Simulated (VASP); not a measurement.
CrCuSe2, 4 atoms in the cell. It takes space group R3m (No. 160, trigonal). The conventional cell has a = 3.726 Å, b = 3.726 Å, c = 19.067 Å, α = 90.00°, β = 90.00°, γ = 120.00°. Cr (site symmetry 3m) has 6 Se at 2.51 to 2.63 Å and 1 Cu at 2.73 Å within 3.3 Å. Within 3.1 Å of Cu (site symmetry 3m) lie 4 Se at 2.32 to 2.47 Å and 1 Cr at 2.73 Å. Within 3.1 Å of Se (site symmetry 3m) lie 1 Cu at 2.32 Å and 3 Cr at 2.51 Å. Se (site symmetry 3m) has 3 Cu at 2.47 Å and 3 Cr at 2.63 Å within 3.3 Å. 

- Program: VASP 6.6.1
- Task: single point
- Functional: r2SCAN
- Potentials or basis: VASP PAW PBE potentials, release 64 (Cr_pv, Cu, Se)
- Cutoff: 520 eV
- k mesh: 6 × 6 × 6
- Occupations: gaussian, width 0.1 eV
- Spin: collinear spin, ferromagnetic start
- Starting moments: [3.22, 0.0, 0.0, 0.0] μB
- Dipole correction: no
- Further INCAR settings: ALGO = Normal; EDIFF = 1e-07; NBANDS = 30

Potentials or basis: VASP PAW PBE potentials, release 64 (Cr_pv, Cu, Se).

Command:

```console
$ cat potpaw_PBE.64/Cr_pv/POTCAR potpaw_PBE.64/Cu/POTCAR potpaw_PBE.64/Se/POTCAR > POTCAR
$ cp INCAR.step1 INCAR
$ mpirun -np 1 vasp_std > vasp.out
$ cp INCAR.step2 INCAR
$ mpirun -np 1 vasp_std > vasp.out
```

Hardware: 1 thread of Intel(R) Xeon(R) 6975P-C (Granite Rapids), on a shared host.

How long does it take, and how much memory?

Wall time 15 min on 1 thread of Intel(R) Xeon(R) 6975P-C (Granite Rapids), with other jobs on the host, peak memory 0.56 GiB. Counts: k points 32.
